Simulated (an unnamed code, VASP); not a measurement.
Two plane-wave programs on In3P

```
In P
1.0
     6.10233    0.00000    0.00000
    -3.05117    5.28477    0.00000
     0.00000    0.00000    3.09038
In P
3 1
Direct
  0.50000 0.00000 0.00000
  0.00000 0.50000 0.00000
  0.50000 0.50000 0.00000
  0.00000 0.00000 0.50000
```

Alike in both runs: functional PBE; k mesh 6 × 6 × 4; occupations gaussian, width 0.1 eV; no spin polarisation.

The unnamed code relaxed the structure, and its values are those at the end. VASP's run is a single point on that final structure, the one shown.

|  | VASP | unnamed code |
| --- | --- | --- |
| version | VASP 6.6.1 | unnamed code |
| potentials or method | VASP PAW PBE potentials, release 64 (In_d, P) | scalar-relativistic, plane waves, PAW |
| plane-wave cutoff (eV) | 520 | 420 |
| valence electrons in the cell | 44 | 44 |

The unnamed code gave:

```
gap on the k mesh at the Fermi level (eV) : none
pressure (GPa)                            : 0.0
```

Estimate VASP's values.

gap on the k mesh at the Fermi level (eV): none; pressure (GPa): -0.1.

A gap of «none» marks a metal or a gap that the smearing closes.

The k mesh is coarse, so the values compare programs but aren't converged.

Cost of the runs:

- unnamed code: 38 s of wall time on 1 thread of an Intel Xeon Platinum 8488C (Sapphire Rapids), started by `dft run input.yaml --threads 1 --pin off --max-ram 2560MiB --backend cpu --events-out ev --progress --plain --runs-dir out`.

Each time is that of a single run on a host shared with other jobs, which can slow it. The unnamed code's time covers its whole relaxation, of 16 steps. The unnamed code was a development build. These times show the scale of the cost.
